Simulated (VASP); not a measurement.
# LiF (Fm-3m) in VASP: settings compared

Aim: see how the results for LiF move with the level of theory and the settings. Levels: LDA, PBEsol+D3(BJ). Tasks: single point.

Program: VASP 6.6.1. These are calculated values, not measurements. Logs are shortened: lines on timing, memory, paths and dates and some standing lists are left out, and cuts for length are marked.

### Step 1. The cell of the first run

Symmetry: Fm-3m, No. 225, cubic system. The conventional cell has a = 3.969 Å, b = 3.969 Å, c = 3.969 Å, α = 90.00°, β = 90.00°, γ = 90.00°. Li (site symmetry m-3m) has 6 F at 1.98 Å within 2.6 Å. F (site symmetry m-3m) has 6 Li at 1.98 Å within 2.6 Å.

### Step 2. Single point, LDA (7.82 Å³/atom)

Input file INCAR:

```
SYSTEM = LiF
PREC = Accurate
ENCUT = 750
EDIFF = 1E-6
ISMEAR = 0
SIGMA = 0.05
LREAL = .FALSE.
LASPH = .TRUE.
NELM = 120
ALGO = Normal
ISIF = 2
LWAVE = .FALSE.
LCHARG = .FALSE.
NBANDS = 12
GGA_COMPAT = .FALSE.
```

Input file KPOINTS:

```
regular mesh
0
G
  10 10 10
  0 0 0
```

Input file POSCAR:

```
LiF
1.0
    0.0000000000      1.9846680647      1.9846680647
    1.9846680647      0.0000000000      1.9846680647
    1.9846680647      1.9846680647      0.0000000000
Li F
1 1
Direct
    0.0000000000      0.0000000000      0.0000000000
    0.5000000000      0.5000000000      0.5000000000
```

Potentials or basis: VASP PAW LDA potentials, release 64 (Li_sv, F).

Command:

```
cat potpaw_LDA.64/Li_sv/POTCAR potpaw_LDA.64/F/POTCAR > POTCAR
mpirun -np 1 vasp_std > vasp.out
```

OUTCAR:

```text
SYSTEM = LiF
   PREC = Accurate
   ENCUT = 750
   EDIFF = 1E-6
   ISMEAR = 0
   LREAL = .FALSE.
   LASPH = .TRUE.
   NELM = 120
   ISIF = 2

 ion  position               nearest neighbor table
   1  0.000  0.000  0.000-   2 1.98   2 1.98   2 1.98   2 1.98   2 1.98   2 1.98
   2  0.500  0.500  0.500-   1 1.98   1 1.98   1 1.98   1 1.98   1 1.98   1 1.98

  LATTYP: Found a face centered cubic cell.
 ALAT       =     3.9693361294

  Lattice vectors:

 A1 = (   0.0000000000,   1.9846680647,   1.9846680647)
 A2 = (   1.9846680647,   0.0000000000,   1.9846680647)
 A3 = (   1.9846680647,   1.9846680647,   0.0000000000)

Analysis of symmetry for initial positions (statically):
=====================================================================
 Subroutine PRICEL returns:
 Original cell was already a primitive cell.

 Routine SETGRP: Setting up the symmetry group for a
 face centered cubic supercell.

 Subroutine GETGRP returns: Found 48 space group operations
 (whereof 48 operations were pure point group operations)
 out of a pool of 48 trial point group operations.

The static configuration has the point symmetry O_h .

Analysis of symmetry for dynamics (positions and initial velocities):
=====================================================================
 Subroutine PRICEL returns:
 Original cell was already a primitive cell.

 Routine SETGRP: Setting up the symmetry group for a
 face centered cubic supercell.

 Subroutine GETGRP returns: Found 48 space group operations
 (whereof 48 operations were pure point group operations)
 out of a pool of 48 trial point group operations.

The dynamic configuration has the point symmetry O_h .

 Subroutine INISYM returns: Found 48 space group operations
 (whereof 48 operations are pure point group operations),
 and found     1 'primitive' translations

----------------------------------------------------------------------------------------

                                     Primitive cell

  volume of cell :      15.6348

  direct lattice vectors                    reciprocal lattice vectors
     0.000000000  1.984668065  1.984668065    -0.251931297  0.251931297  0.251931297
     1.984668065  0.000000000  1.984668065     0.251931297 -0.251931297  0.251931297
     1.984668065  1.984668065  0.000000000     0.251931297  0.251931297 -0.251931297

  length of vectors
     2.806744494  2.806744494  2.806744494     0.436357807  0.436357807  0.436357807

  position of ions in fractional coordinates (direct lattice)
     0.000000000  0.000000000  0.000000000
     0.500000000  0.500000000  0.500000000

  ion indices of the primitive-cell ions
   primitive index   ion index
                 1           1
                 2           2

[... 87 lines left out ...]
   EFERMI_NEDOS =   21; number of points for ismear=-14 and -15
   IALGO  =     38    algorithm
   IMIX   =      4    mixing-type and parameters
     AMIX     =   0.40;   BMIX     =  1.00
     AMIX_MAG =   1.60;   BMIX_MAG =  1.00
  volume/ion in A,a.u.               =       7.82        52.75
  Fermi-wavevector in a.u.,A,eV,Ry     =   1.410513  2.665482 27.069412  1.989546
  Thomas-Fermi vector in A             =   2.532459
   LORBIT       =      0    0 simple, 1 ext, 2 COOP (PROOUT), +10 PAW based schemes
   GGA     = CA    functional components
   LHFCALC =     F    Hartree Fock is set to
   AEXX    =    0.0000 exact exchange contribution
   IVDW    =     0    specifies the selected vdW correction
   LEPSILON=     F    determine dielectric tensor
   LRPA    =     F    only Hartree local field effects (RPA)
 non-spin polarized calculation
 Gauss-broadening in eV      SIGMA  =   0.05
  energy-cutoff  :      750.00
  volume of cell :       15.63
 maximum number of plane-waves:       745
 NGX is ok and might be reduce to    28

 number of electron      10.0000003 magnetization

 Free energy of the ion-electron system (eV)
  ---------------------------------------------------
  ext. energy  EPLUGINS =         0.00000000
  ---------------------------------------------------
  free energy    TOTEN  =       -10.49877054 eV

  energy without entropy =      -10.49877054  energy(sigma->0) =      -10.49877054

 E-fermi :  -0.8241     XC(G=0): -10.8902

 val. band max:       -1.0297000140   @ k =   0.0000   0.0000   0.0000
 cond. band min:       8.2023727433   @ k =   0.0000   0.0000   0.0000
 fundamental gap:      9.2320727573
 Fermi energy:        -0.8241482661

 k-point     1 :       0.0000    0.0000    0.0000
  band No.  band energies     occupation
      1     -40.6802      2.00000
      2     -20.7200      2.00000
      3      -1.0297      2.00000
      4      -1.0297      2.00000
      5      -1.0297      2.00000
      6       8.2024      0.00000
      7      23.0046      0.00000
      8      23.0046      0.00000
      9      23.0046      0.00000
     10      23.3178      0.00000
     11      23.3178      0.00000
     12      23.3178      0.00000
[... 331 lines left out ...]
 k-point    24 :       0.4000    0.3000    0.0000
  band No.  band energies     occupation
      1     -40.5951      2.00000
      2     -20.1190      2.00000
      3      -3.5643      2.00000
      4      -1.9919      2.00000
      5      -1.8682      2.00000
      6      12.1259      0.00000
      7      15.5926      0.00000
      8      17.5795      0.00000
      9      19.1415      0.00000
     10      20.2248      0.00000
     11      33.5922      0.00000
     12      34.2831      0.00000

 [... further k-points ...]

------------------------ aborting loop because EDIFF is reached ----------------------------------------

  FORCE on cell =-STRESS in cart. coord.  units (eV):
  Direction    XX          YY          ZZ          XY          YZ          ZX
  --------------------------------------------------------------------------------------
  -------------------------------------------------------------------------------------
  Total       -0.4027906     -0.4027906     -0.4027906      0.0000000      0.0000000     -0.0000000
  in kB      -41.2758682    -41.2758682    -41.2758682      0.0000000      0.0000000     -0.0000000
  external PRESSURE =     -41.2758682 kB  Pullay stress =       0.0000000 kB

 VOLUME and BASIS-vectors are now :
 -----------------------------------------------------------------------------
  energy-cutoff  :      750.00
  volume of cell :       15.63
      direct lattice vectors                 reciprocal lattice vectors
     0.000000000  1.984668065  1.984668065    -0.251931297  0.251931297  0.251931297
     1.984668065  0.000000000  1.984668065     0.251931297 -0.251931297  0.251931297
     1.984668065  1.984668065  0.000000000     0.251931297  0.251931297 -0.251931297

 POSITION                                       TOTAL-FORCE (eV/Angst)
 -----------------------------------------------------------------------------------
      0.00000      0.00000      0.00000         0.000000      0.000000      0.000000
      1.98467      1.98467      1.98467        -0.000000     -0.000000      0.000000
 -----------------------------------------------------------------------------------
    total drift:                                0.000000      0.000000      0.000000

  FREE ENERGIE OF THE ION-ELECTRON SYSTEM (eV)
  ---------------------------------------------------
  free  energy   TOTEN  =       -10.4987705369 eV

  energy  without entropy=      -10.4987705369  energy(sigma->0) =      -10.49877054
```

stdout:

```text
POSCAR found type information on POSCAR LiF
 POSCAR found :  2 types and       2 ions
 scaLAPACK will be used
 LDA part: xc-table for (Slater(with rela. corr.)+CA(PZ))
 , standard interpolation
 POSCAR, INCAR and KPOINTS ok, starting setup
 FFT: planning ... GRIDC
 FFT: planning ... GRID_SOFT
 FFT: planning ... GRID
 WAVECAR not read
 entering main loop
```

Run time: 14 s. Hardware: 1 thread of Intel Xeon Platinum 8375C at 2.90GHz (Ice Lake), shared host; peak memory 0.14 GiB.

What came out:

- Free energy: -10.4988 eV
- Pressure: -4.1 GPa
- Band gap on the k mesh: 9.23 eV

Levels at points of the mesh, in eV from the valence-band top:
| k point | band 2 | band 3 | band 4 | band 5 | band 6 | band 7 | band 8 | band 9 |
| --- | --- | --- | --- | --- | --- | --- | --- | --- |
| (0.00, 0.00, 0.00) | -19.69 | 0.00 | 0.00 | 0.00 | 9.23 | 24.03 | 24.03 | 24.03 |
| (0.50, 0.00, 0.00) | -19.21 | -2.72 | -0.25 | -0.25 | 10.61 | 16.89 | 18.76 | 18.76 |
| (0.50, 0.50, 0.00) | -18.88 | -3.31 | -1.10 | -1.10 | 14.83 | 16.24 | 17.66 | 20.28 |

Caveat: the cell stands under tension. A k mesh can miss the band edges.

### Step 3. Single point, PBEsol+D3(BJ) (7.95 Å³/atom)

This run uses another cell than the first one, of 7.95 Å³/atom.

Input file INCAR:

```
SYSTEM = LiF
ALGO     = Normal         ! electronic algorithm
EDIFF    = 1E-6           ! SCF threshold, eV
ENCUT    = 750            ! plane-wave cutoff, eV
GGA      = PS             ! functional
GGA_COMPAT= .False.      
ISIF     = 2              ! what is computed and relaxed
ISMEAR   = 0              ! smearing method
IVDW     = 12             ! dispersion correction
LASPH    = .True.         ! aspherical terms in the spheres
LCHARG   = .False.        ! write CHGCAR
LREAL    = .False.        ! projectors in reciprocal space
LWAVE    = .False.        ! write WAVECAR
NBANDS   = 12             ! bands
NELM     = 120            ! most SCF steps
PREC     = Accurate       ! precision mode
SIGMA    = 0.05           ! smearing width, eV
```

Input file KPOINTS:

```
k-points
0
Gamma
  10 10 10
  0 0 0
```

Input file POSCAR:

```
LiF
1.0
    0.0000000000      1.9961623320      1.9961623320
    1.9961623320      0.0000000000      1.9961623320
    1.9961623320      1.9961623320      0.0000000000
Li F
1 1
Direct
    0.0000000000      0.0000000000      0.0000000000
    0.5000000000      0.5000000000      0.5000000000
```

Potentials or basis: VASP PAW PBE potentials, release 64 (Li_sv, F).

Command:

```
cat potpaw_PBE.64/Li_sv/POTCAR potpaw_PBE.64/F/POTCAR > POTCAR
mpirun -np 1 vasp_std > vasp.out
```

It took 15 s on 1 thread of Intel Xeon Platinum 8375C at 2.90GHz (Ice Lake), shared host; peak memory 0.16 GiB.

The run converged. Its results:

- Free energy: -10.1539 eV
- Pressure: -2.6 GPa
- Band gap on the k mesh: 9.15 eV
- Dispersion energy per atom: -0.148 eV

Levels at points of the mesh, in eV from the valence-band top:
```tsv
k point	band 3	band 4	band 5	band 6	band 7	band 8
(0.00, 0.00, 0.00)	0.00	0.00	0.00	9.15	24.18	24.18
(0.50, 0.00, 0.00)	-2.64	-0.24	-0.24	10.72	16.86	18.96
(0.50, 0.50, 0.00)	-3.18	-1.05	-1.05	14.88	16.32	17.64
```

Caveat: the PAW data sets were made with another functional, which shifts forces and pressure a little.
